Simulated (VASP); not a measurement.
# Rb3ClO (Pm-3m) in VASP: single point with LDA

Aim: the single point of Rb3ClO with LDA.

Program: VASP 6.6.1. These are calculated values, not measurements. Logs are shortened: lines on timing, memory, paths and dates and some standing lists are left out, and cuts for length are marked.

## Step 1: The cell of the first run

It takes space group Pm-3m (No. 221, cubic). Conventional cell: a = 5.534 Å, b = 5.534 Å, c = 5.534 Å, α = 90.00°, β = 90.00°, γ = 90.00°. Within 3.6 Å of Rb (site symmetry 4/mmm) lie 2 O at 2.77 Å. Cl (site symmetry m-3m) has 12 Rb at 3.91 Å and 8 O at 4.79 Å within 5.1 Å. O (site symmetry m-3m) has 6 Rb at 2.77 Å within 3.6 Å.

## Step 2: Single point, LDA

The input, INCAR:

```
SYSTEM = Rb3ClO
PREC     = Accurate       ! precision mode
ENCUT    = 600            ! plane-wave cutoff, eV
EDIFF    = 1E-6           ! SCF threshold, eV
ISMEAR   = 0              ! smearing method
SIGMA    = 0.01           ! smearing width, eV
LREAL    = .False.        ! projectors in reciprocal space
LASPH    = .True.         ! aspherical terms in the spheres
NELM     = 120            ! most SCF steps
ALGO     = Normal         ! electronic algorithm
ISIF     = 2              ! what is computed and relaxed
LWAVE    = .False.        ! write WAVECAR
LCHARG   = .False.        ! write CHGCAR
NBANDS   = 28             ! bands
GGA_COMPAT= .False.
```

The input, KPOINTS:

```
regular mesh
0
Gamma
  3 3 3
  0 0 0
```

The input, POSCAR:

```
Rb3ClO
1.0
    5.5336790000      0.0000000000      0.0000000000
    0.0000000000      5.5336790000      0.0000000000
    0.0000000000      0.0000000000      5.5336790000
Rb Cl O
3 1 1
Direct
    0.0000000000      0.0000000000      0.5000000000
    0.0000000000      0.5000000000      0.0000000000
    0.5000000000      0.0000000000      0.0000000000
    0.5000000000      0.5000000000      0.5000000000
    0.0000000000      0.0000000000      0.0000000000
```

Potentials or basis: VASP PAW LDA potentials, release 64 (Rb_sv, Cl, O).

Launch:

```
$ cat potpaw_LDA.64/Rb_sv/POTCAR potpaw_LDA.64/Cl/POTCAR potpaw_LDA.64/O/POTCAR > POTCAR
$ mpirun -np 1 vasp_std > vasp.out
```

OUTCAR:

```text
SYSTEM = Rb3ClO
   PREC = Accurate
   ENCUT = 600
   EDIFF = 1E-6
   ISMEAR = 0
   LREAL = .False.
   LASPH = .True.
   NELM = 120
   ISIF = 2

 ion  position               nearest neighbor table
   1  0.000  0.000  0.500-   5 2.77   5 2.77   4 3.91   2 3.91   2 3.91   3 3.91   3 3.91   2 3.91
                             4 3.91   2 3.91   3 3.91   4 3.91   3 3.91   4 3.91
   2  0.000  0.500  0.000-   5 2.77   5 2.77   4 3.91   1 3.91   1 3.91   4 3.91   1 3.91   3 3.91
                             3 3.91   1 3.91   3 3.91   4 3.91   4 3.91   3 3.91
   3  0.500  0.000  0.000-   5 2.77   5 2.77   4 3.91   1 3.91   1 3.91   4 3.91   2 3.91   4 3.91
                             4 3.91   1 3.91   2 3.91   2 3.91   1 3.91   2 3.91
   4  0.500  0.500  0.500-   1 3.91   2 3.91   3 3.91   2 3.91   3 3.91   1 3.91   3 3.91   3 3.91
                             1 3.91   2 3.91   2 3.91   1 3.91
   5  0.000  0.000  0.000-   1 2.77   2 2.77   3 2.77   1 2.77   2 2.77   3 2.77

  LATTYP: Found a simple cubic cell.
 ALAT       =     5.5336790000

  Lattice vectors:

 A1 = (   5.5336790000,   0.0000000000,   0.0000000000)
 A2 = (   0.0000000000,   5.5336790000,   0.0000000000)
 A3 = (   0.0000000000,   0.0000000000,   5.5336790000)

Analysis of symmetry for initial positions (statically):
=====================================================================
 Subroutine PRICEL returns:
 Original cell was already a primitive cell.

 Routine SETGRP: Setting up the symmetry group for a
 simple cubic supercell.

 Subroutine GETGRP returns: Found 48 space group operations
 (whereof 48 operations were pure point group operations)
 out of a pool of 48 trial point group operations.

The static configuration has the point symmetry O_h .

Analysis of symmetry for dynamics (positions and initial velocities):
=====================================================================
 Subroutine PRICEL returns:
 Original cell was already a primitive cell.

 Routine SETGRP: Setting up the symmetry group for a
 simple cubic supercell.

 Subroutine GETGRP returns: Found 48 space group operations
 (whereof 48 operations were pure point group operations)
 out of a pool of 48 trial point group operations.

The dynamic configuration has the point symmetry O_h .

 Subroutine INISYM returns: Found 48 space group operations
 (whereof 48 operations are pure point group operations),
 and found     1 'primitive' translations

----------------------------------------------------------------------------------------

                                     Primitive cell

  volume of cell :     169.4501

  direct lattice vectors                    reciprocal lattice vectors
     5.533679000  0.000000000  0.000000000     0.180711603  0.000000000  0.000000000
     0.000000000  5.533679000  0.000000000     0.000000000  0.180711603  0.000000000
     0.000000000  0.000000000  5.533679000     0.000000000  0.000000000  0.180711603

  length of vectors
     5.533679000  5.533679000  5.533679000     0.180711603  0.180711603  0.180711603

  position of ions in fractional coordinates (direct lattice)
     0.000000000  0.000000000  0.500000000
     0.000000000  0.500000000  0.000000000
     0.500000000  0.000000000  0.000000000
     0.500000000  0.500000000  0.500000000
     0.000000000  0.000000000  0.000000000

  ion indices of the primitive-cell ions
   primitive index   ion index
                 1           1
                 2           2
                 3           3
                 4           4
                 5           5

----------------------------------------------------------------------------------------

 KPOINTS: regular mesh

Automatic generation of k-mesh.
 Grid dimensions read from file:
 generate k-points for:    3    3    3

 Generating k-lattice:

  Cartesian coordinates                     Fractional coordinates (reciprocal lattice)
     0.060237201  0.000000000  0.000000000     0.333333333  0.000000000  0.000000000
     0.000000000  0.060237201  0.000000000     0.000000000  0.333333333  0.000000000
     0.000000000  0.000000000  0.060237201     0.000000000  0.000000000  0.333333333

  Length of vectors
     0.060237201  0.060237201  0.060237201

  Shift w.r.t. Gamma in fractional coordinates (k-lattice)
     0.000000000  0.000000000  0.000000000

 Subroutine IBZKPT returns following result:
 ===========================================

 Found      4 irreducible k-points:

 Following reciprocal coordinates:
            Coordinates               Weight
  0.000000  0.000000  0.000000      1.000000
  0.333333  0.000000  0.000000      6.000000
  0.333333  0.333333  0.000000     12.000000
  0.333333  0.333333  0.333333      8.000000
   k-points           NKPTS =      4   k-points in BZ     NKDIM =      4   number of bands    NBANDS=     28
   number of dos      NEDOS =    301   number of ions     NIONS =      5
   total plane-waves  NPLWV = 110592
   dimension x,y,z NGX =    48 NGY =   48 NGZ =   48
   dimension x,y,z NGXF=    96 NGYF=   96 NGZF=   96
   ions per type =               3   1   1
   NGX,Y,Z   is equivalent  to a cutoff of  14.42, 14.42, 14.42 a.u.
   NGXF,Y,Z  is equivalent  to a cutoff of  28.84, 28.84, 28.84 a.u.
 SYSTEM =  Rb3ClO
   PREC   = accura    normal or accurate (medium, high low for compatibility)
   ISTART =      0    job   : 0-new  1-cont  2-samecut
   ICHARG =      2    charge: 1-file 2-atom 10-const
   ISPIN  =      1    spin polarized calculation?
   LNONCOLLINEAR =      F non collinear calculations
   LSORBIT =      F    spin-orbit coupling
   LASPH  =      T    aspherical Exc in radial PAW
   ENCUT  =  600.0 eV  44.10 Ry    6.64 a.u.  11.05 11.05 11.05*2*pi/ulx,y,z
   NELM   =    120;   NELMIN=  2; NELMDL= -5     # of ELM steps
   EDIFF  = 0.1E-05   stopping-criterion for ELM
   LREAL  =      F    real-space projection
   EDIFFG = 0.1E-04   stopping-criterion for IOM
   NSW    =      0    number of steps for IOM
   IBRION =     -1    ionic relax: 0-MD 1-quasi-New 2-CG
   NFREE  =      0    steps in history (QN), initial steepest desc. (CG)
   ISIF   =      2    stress and relaxation
   ISYM   =      2    0-nonsym 1-usesym 2-fastsym
   POTIM  = 0.5000    time-step for ionic-motion
   TEBEG  =    0.0;   TEEND  =   0.0 temperature during run
   PSTRESS=    0.0 pullay stress
   NELECT =      40.0000    total number of electrons
   NUPDOWN=      -1.0000    fix difference up-down
   EMIN   =  10.00;   EMAX   =-10.00  energy-range for DOS
   EFERMI =   0.00;   METHOD = LEGACY
   ISMEAR =     0;   SIGMA  =   0.01  broadening in eV -4-tet -1-fermi 0-gaus
   EFERMI_NEDOS =   21; number of points for ismear=-14 and -15
   IALGO  =     38    algorithm
   IMIX   =      4    mixing-type and parameters
     AMIX     =   0.40;   BMIX     =  1.00
     AMIX_MAG =   1.60;   BMIX_MAG =  1.00
  volume/ion in A,a.u.               =      33.89       228.70
  Fermi-wavevector in a.u.,A,eV,Ry     =   1.011768  1.911964 13.927932  1.023674
  Thomas-Fermi vector in A             =   2.144837
   LORBIT       =      0    0 simple, 1 ext, 2 COOP (PROOUT), +10 PAW based schemes
   GGA     = CA    functional components
   LHFCALC =     F    Hartree Fock is set to
   AEXX    =    0.0000 exact exchange contribution
   IVDW    =     0    specifies the selected vdW correction
   LEPSILON=     F    determine dielectric tensor
   LRPA    =     F    only Hartree local field effects (RPA)
 non-spin polarized calculation
 Gauss-broadening in eV      SIGMA  =   0.01
  energy-cutoff  :      600.00
  volume of cell :      169.45
 maximum number of plane-waves:      5695
 NGX is ok and might be reduce to    48

 number of electron      39.9999995 magnetization

 Free energy of the ion-electron system (eV)
  ---------------------------------------------------
  ext. energy  EPLUGINS =         0.00000000
  ---------------------------------------------------
  free energy    TOTEN  =       -17.75809393 eV

  energy without entropy =      -17.75809393  energy(sigma->0) =      -17.75809393

 E-fermi :   0.9008     XC(G=0):  -7.8732

 val. band max:        0.8317011708   @ k =   0.0000   0.0000   0.0000
 cond. band min:       1.0803728353   @ k =   0.0000   0.0000   0.0000
 fundamental gap:      0.2486716644
 Fermi energy:         0.9007501087

 k-point     1 :       0.0000    0.0000    0.0000
  band No.  band energies     occupation
      1     -26.2500      2.00000
      2     -26.1355      2.00000
      3     -26.1355      2.00000
      4     -14.4383      2.00000
      5     -13.5479      2.00000
      6     -10.7679      2.00000
[... 20 lines left out ...]
     27       7.0820      0.00000
     28       7.3143      0.00000

 k-point     2 :       0.3333    0.0000    0.0000
  band No.  band energies     occupation
      1     -26.2255      2.00000
      2     -26.1588      2.00000
      3     -26.1352      2.00000
      4     -14.4439      2.00000
      5     -13.6731      2.00000
      6     -10.6818      2.00000
[... 20 lines left out ...]
     27       6.0784      0.00000
     28       6.2514      0.00000

 k-point     3 :       0.3333    0.3333    0.0000
  band No.  band energies     occupation
      1     -26.2050      2.00000
      2     -26.1627      2.00000
      3     -26.1501      2.00000
      4     -14.4441      2.00000
      5     -13.7954      2.00000
      6     -10.7349      2.00000
[... 20 lines left out ...]
     27       5.4533      0.00000
     28       5.9736      0.00000

 k-point     4 :       0.3333    0.3333    0.3333
  band No.  band energies     occupation
      1     -26.1911      2.00000
      2     -26.1623      2.00000
      3     -26.1623      2.00000
      4     -14.4383      2.00000
      5     -13.9151      2.00000
      6     -10.7563      2.00000
[... 20 lines left out ...]
     27       5.8808      0.00000
     28       6.2358      0.00000

------------------------ aborting loop because EDIFF is reached ----------------------------------------

  FORCE on cell =-STRESS in cart. coord.  units (eV):
  Direction    XX          YY          ZZ          XY          YZ          ZX
  --------------------------------------------------------------------------------------
  -------------------------------------------------------------------------------------
  Total       -2.4694580     -2.4694580     -2.4694580      0.0000000     -0.0000000      0.0000000
  in kB      -23.3491107    -23.3491107    -23.3491107      0.0000000     -0.0000000      0.0000000
  external PRESSURE =     -23.3491107 kB  Pullay stress =       0.0000000 kB

 VOLUME and BASIS-vectors are now :
 -----------------------------------------------------------------------------
  energy-cutoff  :      600.00
  volume of cell :      169.45
      direct lattice vectors                 reciprocal lattice vectors
     5.533679000  0.000000000  0.000000000     0.180711603  0.000000000  0.000000000
     0.000000000  5.533679000  0.000000000     0.000000000  0.180711603  0.000000000
     0.000000000  0.000000000  5.533679000     0.000000000  0.000000000  0.180711603

 POSITION                                       TOTAL-FORCE (eV/Angst)
 -----------------------------------------------------------------------------------
      0.00000      0.00000      2.76684         0.000000      0.000000      0.000000
      0.00000      2.76684      0.00000         0.000000      0.000000      0.000000
      2.76684      0.00000      0.00000         0.000000      0.000000      0.000000
      2.76684      2.76684      2.76684         0.000000      0.000000      0.000000
      0.00000      0.00000      0.00000         0.000000      0.000000      0.000000
 -----------------------------------------------------------------------------------
    total drift:                                0.000000      0.000000      0.000000

  FREE ENERGIE OF THE ION-ELECTRON SYSTEM (eV)
  ---------------------------------------------------
  free  energy   TOTEN  =       -17.7580939274 eV

  energy  without entropy=      -17.7580939274  energy(sigma->0) =      -17.75809393
```

It took 35 s on 1 thread of Intel Xeon 8481C, shared host; peak memory 0.26 GiB.

Results:

* Free energy: -17.7581 eV
* Pressure: -2.3 GPa
* Band gap on the k mesh: 0.25 eV

Caveat: semilocal functionals underestimate gaps, and a narrow one can read as zero.
